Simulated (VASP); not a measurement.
Write the native input for VASP 6.6.1 that does the following.

```yaml
Task: relaxation of shape and atoms at fixed volume
Functional: PBEsol
Potentials_or_basis: VASP PAW PBE potentials, release 64 (Br)
Cutoff: 500 eV
k_mesh: 14 × 14 × 8
Occupations: fermi-dirac, width 0.1 eV
Spin: no spin polarisation
Dipole_correction: no
Further_INCAR_settings: ALGO = Normal; EDIFF = 1e-07; IBRION = 2; EDIFFG = -0.005; NSW = 50; ISIF = 4
```

The structure of Br lies in POSCAR:

```
Br
1.0
    2.8674066628      0.0000000000      0.0000000000
   -1.4337033314      2.4832470129      0.0000000000
    0.0000000000      0.0000000000      3.2783961002
Br
2
Direct
    0.3333333333      0.6666666667      0.2500000000
    0.6666666667      0.3333333333      0.7500000000
```

The input as run:

INCAR

```
SYSTEM = Br
PREC = Accurate
ENCUT = 500
EDIFF = 1E-7
ISMEAR = -1
SIGMA = 0.1
LREAL = .False.
LASPH = .True.
NELM = 120
ALGO = Normal
ISIF = 4
LWAVE = .False.
LCHARG = .False.
GGA = PS
IBRION = 2
NSW = 50
EDIFFG = -0.005
GGA_COMPAT = .False.
NELMIN = 4
```

KPOINTS

```
regular mesh
0
Gamma
  14 14 8
  0 0 0
```

Potentials or basis: VASP PAW PBE potentials, release 64 (Br).

Command:

```sh
$ cat potpaw_PBE.64/Br/POTCAR > POTCAR
$ mpirun -np 1 vasp_std > vasp.out
```

It gave:

The energy gained by relaxing is 957.7 meV/atom and the ionic steps are 9. The pressure after relaxing is 165.5 GPa and the band gap on the k mesh is zero (bands 7 and 8 overlap by 8.87 eV).

Caveat: a cell axis changed by over 15 % at a fixed basis, so the end point is rough; the PAW data sets were made with another functional, which shifts forces and pressure a little.

Wall time 2.3 min on 1 thread of Intel Xeon 8481C, with other jobs on the host, peak memory 0.16 GiB.
